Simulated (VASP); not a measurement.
A run of VASP 6.6.1:

Contents of INCAR:

```
SYSTEM = Zn12H
ALGO = Normal
EDIFF = 1E-6
ENCUT = 520
GGA = PE
ISIF = 2
ISMEAR = -1
LASPH = .TRUE.
LCHARG = .FALSE.
LREAL = .FALSE.
LWAVE = .FALSE.
NBANDS = 84
NELM = 60
PREC = Accurate
SIGMA = 0.15
```

Contents of KPOINTS:

```
k-points
0
G
  4 3 3
  0 0 0
```

The input POSCAR:

```
Zn12H
1.0
    5.3200000000      0.0000000000      0.0000000000
   -3.9900000000      6.9108830000      0.0000000000
    0.0000000000      0.0000000000      4.9369600000
Zn H
12 1
Direct
   -0.0013967665     -0.0022859814      0.0075884327
    0.1619660948      0.2158219812      0.5222074426
   -0.0102028021      0.3304928971     -0.0222398647
    0.1642512828      0.5588446861      0.5212487025
    0.0003049137      0.6674869377      0.0232331577
    0.1709434262      0.8917765228      0.5030099110
    0.4970267168     -0.0011106108     -0.0044075448
    0.6671467010      0.2219600273      0.4770306124
    0.5041143383      0.3310398737     -0.0214453590
    0.6774976467      0.5606460948      0.5236739974
    0.5042002128      0.6736172444     -0.0157717647
    0.6667916111      0.8894433558      0.4872764434
    0.3225831243      0.4286268713      0.2424822335
```

Potentials or basis: VASP PAW PBE potentials, release 64 (Zn, H).

Run with:

```console
$ cat potpaw_PBE.64/Zn/POTCAR potpaw_PBE.64/H/POTCAR > POTCAR
$ mpirun -np 1 vasp_std > vasp.out
```

Hardware: 1 thread of Intel Xeon 8481C, on a shared host.

Q: How long does it take, and how much memory?

A: Wall time 5.1 min on 1 thread of Intel Xeon 8481C, on a shared host, peak memory 0.41 GiB. Counts: scf iterations 14, k points 19.
